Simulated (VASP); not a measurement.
# Cs (C2/m) in VASP: single point with PBEsol

Aim: the single point of Cs with PBEsol.

Program: VASP 6.6.1. These are calculated values, not measurements. Logs are shortened: lines on timing, memory, paths and dates and some standing lists are left out, and cuts for length are marked.

### Step 1. The cell of the first run

The structure is monoclinic, space group C2/m (No. 12). The conventional cell has a = 6.038 Å, b = 8.676 Å, c = 5.110 Å, α = 90.00°, β = 120.26°, γ = 90.00°.

### Step 2. Single point, PBEsol

Input file INCAR:

```
ALGO = Normal
EDIFF = 1E-6
ENCUT = 500
GGA = PS
GGA_COMPAT = False
ISIF = 2
ISMEAR = 1
LASPH = True
LCHARG = False
LREAL = False
LWAVE = False
NBANDS = 10
NELM = 120
PREC = Accurate
SIGMA = 0.05
```

Input file KPOINTS:

```
k-points
0
Gamma
  5 5 5
```

Input file POSCAR:

```
Cs
1.0
    5.2852450000      0.0000000000      0.0000000000
   -1.8362368612      4.9560113902      0.0000000000
   -1.4708420190     -2.1135090165      4.4138867402
Cs
1
Direct
    0.0000000000      0.0000000000      0.5000000000
```

Potentials or basis: VASP PAW PBE potentials, release 64 (Cs_sv).

Run with:

```sh
cat potpaw_PBE.64/Cs_sv/POTCAR > POTCAR
mpirun -np 1 vasp_std > vasp.out
```

OUTCAR:

```text
EDIFF = 1E-6
   ENCUT = 500
   GGA = PS
   ISIF = 2
   ISMEAR = 1
   LASPH = True
   LREAL = False
   NELM = 120
   PREC = Accurate

 ion  position               nearest neighbor table
   1  0.000  0.000  0.500-

  LATTYP: Found a base centered monoclinic cell.
 ALAT       =     6.0380216993
 B/A-ratio  =     1.4369381546
 C/A-ratio  =     0.8463132884
 COS(beta)  =    -0.5038956962

  Lattice vectors:

 A1 = (   5.2852450000,   0.0000000000,   0.0000000000)
 A2 = (  -1.8362368612,   4.9560113902,   0.0000000000)
 A3 = (  -1.4708420190,  -2.1135090165,   4.4138867402)

Analysis of symmetry for initial positions (statically):
=====================================================================
 Subroutine PRICEL returns:
 Original cell was already a primitive cell.

 Routine SETGRP: Setting up the symmetry group for a
 base centered monoclinic supercell.

 Subroutine GETGRP returns: Found  4 space group operations
 (whereof  4 operations were pure point group operations)
 out of a pool of  4 trial point group operations.

The static configuration has the point symmetry C_2h.

Analysis of symmetry for dynamics (positions and initial velocities):
=====================================================================
 Subroutine PRICEL returns:
 Original cell was already a primitive cell.

 Routine SETGRP: Setting up the symmetry group for a
 base centered monoclinic supercell.

 Subroutine GETGRP returns: Found  4 space group operations
 (whereof  4 operations were pure point group operations)
 out of a pool of  4 trial point group operations.

The dynamic configuration has the point symmetry C_2h.

 Subroutine INISYM returns: Found  4 space group operations
 (whereof  4 operations are pure point group operations),
 and found     1 'primitive' translations

----------------------------------------------------------------------------------------

                                     Primitive cell

  volume of cell :     115.6162

  direct lattice vectors                    reciprocal lattice vectors
     5.285245000  0.000000000  0.000000000     0.189205988  0.070102141  0.096616349
    -1.836236861  4.956011390  0.000000000     0.000000000  0.201775162  0.096616349
    -1.470842019 -2.113509017  4.413886740     0.000000000  0.000000000  0.226557694

  length of vectors
     5.285245000  5.285245000  5.110058000     0.223713958  0.223713958  0.226557694

  position of ions in fractional coordinates (direct lattice)
     0.000000000  1.000000000  0.500000000

  ion indices of the primitive-cell ions
   primitive index   ion index
                 1           1

----------------------------------------------------------------------------------------

 KPOINTS: k-points

Automatic generation of k-mesh.
 Grid dimensions read from file:
 generate k-points for:    5    5    5

 Generating k-lattice:

  Cartesian coordinates                     Fractional coordinates (reciprocal lattice)
     0.037841198  0.014020428  0.019323270     0.200000000  0.000000000  0.000000000
     0.000000000  0.040355032  0.019323270     0.000000000  0.200000000  0.000000000
     0.000000000  0.000000000  0.045311539     0.000000000  0.000000000  0.200000000

  Length of vectors
     0.044742792  0.044742792  0.045311539

  Shift w.r.t. Gamma in fractional coordinates (k-lattice)
     0.000000000  0.000000000  0.000000000

 Subroutine IBZKPT returns following result:
 ===========================================

 Found     39 irreducible k-points:

 Following reciprocal coordinates:
            Coordinates               Weight
  0.000000  0.000000  0.000000      1.000000
  0.200000  0.000000 -0.000000      4.000000
  0.400000  0.000000 -0.000000      4.000000
  0.200000  0.200000  0.000000      2.000000
  0.400000  0.200000  0.000000      4.000000
 -0.400000  0.200000  0.000000      4.000000
[... 16 lines left out ...]
 -0.200000 -0.400000  0.200000      4.000000
 -0.200000 -0.200000  0.200000      2.000000
 [... further k-points ...]
   k-points           NKPTS =     39   k-points in BZ     NKDIM =     39   number of bands    NBANDS=     10
   number of dos      NEDOS =    301   number of ions     NIONS =      1
   total plane-waves  NPLWV =  64000
   dimension x,y,z NGX =    40 NGY =   40 NGZ =   40
   dimension x,y,z NGXF=    80 NGYF=   80 NGZF=   80
   ions per type =               1
   NGX,Y,Z   is equivalent  to a cutoff of  12.58, 12.58, 13.01 a.u.
   NGXF,Y,Z  is equivalent  to a cutoff of  25.16, 25.16, 26.03 a.u.
 SYSTEM =  unknown system
   PREC   = accura    normal or accurate (medium, high low for compatibility)
   ISTART =      0    job   : 0-new  1-cont  2-samecut
   ICHARG =      2    charge: 1-file 2-atom 10-const
   ISPIN  =      1    spin polarized calculation?
   LNONCOLLINEAR =      F non collinear calculations
   LSORBIT =      F    spin-orbit coupling
   LASPH  =      T    aspherical Exc in radial PAW
   ENCUT  =  500.0 eV  36.75 Ry    6.06 a.u.   9.64  9.64  9.32*2*pi/ulx,y,z
   NELM   =    120;   NELMIN=  2; NELMDL= -5     # of ELM steps
   EDIFF  = 0.1E-05   stopping-criterion for ELM
   LREAL  =      F    real-space projection
   EDIFFG = 0.1E-04   stopping-criterion for IOM
   NSW    =      0    number of steps for IOM
   IBRION =     -1    ionic relax: 0-MD 1-quasi-New 2-CG
   NFREE  =      0    steps in history (QN), initial steepest desc. (CG)
   ISIF   =      2    stress and relaxation
   ISYM   =      2    0-nonsym 1-usesym 2-fastsym
   POTIM  = 0.5000    time-step for ionic-motion
   TEBEG  =    0.0;   TEEND  =   0.0 temperature during run
   PSTRESS=    0.0 pullay stress
   NELECT =       9.0000    total number of electrons
   NUPDOWN=      -1.0000    fix difference up-down
   EMIN   =  10.00;   EMAX   =-10.00  energy-range for DOS
   EFERMI =   0.00;   METHOD = LEGACY
   ISMEAR =     1;   SIGMA  =   0.05  broadening in eV -4-tet -1-fermi 0-gaus
   EFERMI_NEDOS =   21; number of points for ismear=-14 and -15
   IALGO  =     38    algorithm
   IMIX   =      4    mixing-type and parameters
     AMIX     =   0.40;   BMIX     =  1.00
     AMIX_MAG =   1.60;   BMIX_MAG =  1.00
  volume/ion in A,a.u.               =     115.62       780.22
  Fermi-wavevector in a.u.,A,eV,Ry     =   0.699009  1.320936  6.647992  0.488614
  Thomas-Fermi vector in A             =   1.782770
   LORBIT       =      0    0 simple, 1 ext, 2 COOP (PROOUT), +10 PAW based schemes
   GGA     = PS    functional components
   LHFCALC =     F    Hartree Fock is set to
   AEXX    =    0.0000 exact exchange contribution
   IVDW    =     0    specifies the selected vdW correction
   LEPSILON=     F    determine dielectric tensor
   LRPA    =     F    only Hartree local field effects (RPA)
 non-spin polarized calculation
 Methfessel and Paxton  Order N= 1 SIGMA  =   0.05
  energy-cutoff  :      500.00
  volume of cell :      115.62
 maximum number of plane-waves:      2953
   NGX = 19   NGY = 19   NGZ = 19

 number of electron       9.0000000 magnetization

 Free energy of the ion-electron system (eV)
  ---------------------------------------------------
  ext. energy  EPLUGINS =         0.00000000
  ---------------------------------------------------
  free energy    TOTEN  =        -0.93806796 eV

  energy without entropy =       -0.93745998  energy(sigma->0) =       -0.93786530

 E-fermi :   0.4227     XC(G=0):  -5.4625

 val. band max:        0.4154146621   @ k =  -0.2000   0.2000   0.4000
 cond. band min:       0.4397924425   @ k =  -0.4000   0.4000   0.2000
 fundamental gap:      0.0243777804
 Fermi energy:         0.4226990432

 k-point     1 :       0.0000    0.0000    0.0000
  band No.  band energies     occupation
      1     -23.4983      2.00000
      2     -10.2249      2.00000
      3     -10.2163      2.00000
      4     -10.2083      2.00000
      5      -1.3156      2.00000
      6       2.6124      0.00000
      7       2.7685      0.00000
      8       3.0700      0.00000
      9       3.7036      0.00000
     10       3.9121      0.00000

 k-point     2 :       0.2000    0.0000   -0.0000
  band No.  band energies     occupation
      1     -23.4965      2.00000
      2     -10.2650      2.00000
      3     -10.2292      2.00000
      4     -10.2105      2.00000
      5      -0.9169      2.00000
      6       2.2203      0.00000
      7       2.3598      0.00000
      8       3.3659      0.00000
      9       3.7698      0.00000
     10       3.8180      0.00000

 k-point     3 :       0.4000    0.0000   -0.0000
  band No.  band energies     occupation
      1     -23.4936      2.00000
      2     -10.3335      2.00000
      3     -10.2458      2.00000
      4     -10.2124      2.00000
      5       0.0263      2.00000
      6       1.3468     -0.00000
      7       2.0082      0.00000
      8       3.8366      0.00000
      9       4.1308      0.00000
     10       4.4830      0.00000

 k-point     4 :       0.2000    0.2000    0.0000
  band No.  band energies     occupation
      1     -23.4943      2.00000
      2     -10.2958      2.00000
      3     -10.2587      2.00000
      4     -10.2184      2.00000
      5      -0.2308      2.00000
      6       1.7015      0.00000
      7       1.9530      0.00000
      8       3.6736      0.00000
      9       3.9752      0.00000
     10       4.2884      0.00000
[... 222 lines left out ...]
 k-point    22 :      -0.4000   -0.4000    0.2000
  band No.  band energies     occupation
      1     -23.4893      2.00000
      2     -10.3241      2.00000
      3     -10.2989      2.00000
      4     -10.2601      2.00000
      5       1.1102     -0.00000
      6       1.1716     -0.00000
      7       1.6950      0.00000
      8       3.3847      0.00000
      9       3.6106      0.00000
     10       4.2247      0.00000

 k-point    23 :      -0.2000   -0.4000    0.2000
  band No.  band energies     occupation
      1     -23.4909      2.00000
      2     -10.3218      2.00000
      3     -10.2674      2.00000
      4     -10.2578      2.00000
      5       0.4516      0.17986
      6       1.3536     -0.00000
      7       2.3441      0.00000
      8       2.6765      0.00000
      9       3.8986      0.00000
     10       4.2904      0.00000

 k-point    24 :      -0.2000   -0.2000    0.2000
  band No.  band energies     occupation
      1     -23.4935      2.00000
      2     -10.2745      2.00000
      3     -10.2508      2.00000
      4     -10.2499      2.00000
      5      -0.4596      2.00000
      6       2.2316      0.00000
      7       2.5538      0.00000
      8       2.6313      0.00000
      9       3.2795      0.00000
     10       4.2038      0.00000

 [... further k-points ...]

------------------------ aborting loop because EDIFF is reached ----------------------------------------

  FORCE on cell =-STRESS in cart. coord.  units (eV):
  Direction    XX          YY          ZZ          XY          YZ          ZX
  --------------------------------------------------------------------------------------
  -------------------------------------------------------------------------------------
  Total       -0.0929130     -0.1304041     -0.0520572     -0.0505943     -0.0920888     -0.0640868
  in kB       -1.2875634     -1.8071050     -0.7213951     -0.7011225     -1.2761419     -0.8880980
  external PRESSURE =      -1.2720212 kB  Pullay stress =       0.0000000 kB

 VOLUME and BASIS-vectors are now :
 -----------------------------------------------------------------------------
  energy-cutoff  :      500.00
  volume of cell :      115.62
      direct lattice vectors                 reciprocal lattice vectors
     5.285245000  0.000000000  0.000000000     0.189205988  0.070102141  0.096616349
    -1.836236861  4.956011390  0.000000000     0.000000000  0.201775162  0.096616349
    -1.470842019 -2.113509017  4.413886740     0.000000000  0.000000000  0.226557694

 POSITION                                       TOTAL-FORCE (eV/Angst)
 -----------------------------------------------------------------------------------
     -0.73542     -1.05675      2.20694         0.000000      0.000000      0.000000
 -----------------------------------------------------------------------------------
    total drift:                               -0.000000     -0.000000      0.000000

  FREE ENERGIE OF THE ION-ELECTRON SYSTEM (eV)
  ---------------------------------------------------
  free  energy   TOTEN  =        -0.9380679601 eV

  energy  without entropy=       -0.9374599819  energy(sigma->0) =       -0.93786530
```

It took 26 s on 1 thread of Intel Xeon 8481C, shared host; peak memory 0.24 GiB.

Results:

```yaml
Free_energy: -0.9381 eV
Pressure: -0.1 GPa
Band_gap_on_the_k_mesh: zero (an odd number of electrons rules out a gap without spin polarisation)
```

Stress tensor (GPa, compression positive):
```
-0.13 -0.07 -0.09
-0.07 -0.18 -0.13
-0.09 -0.13 -0.07
```

Caveat: the PAW data sets were made with another functional, which shifts forces and pressure a little; spin-orbit coupling is left out, which moves the levels of the heavy elements.

The gap in the log of VASP goes by the Fermi energy; the results here count the filled bands.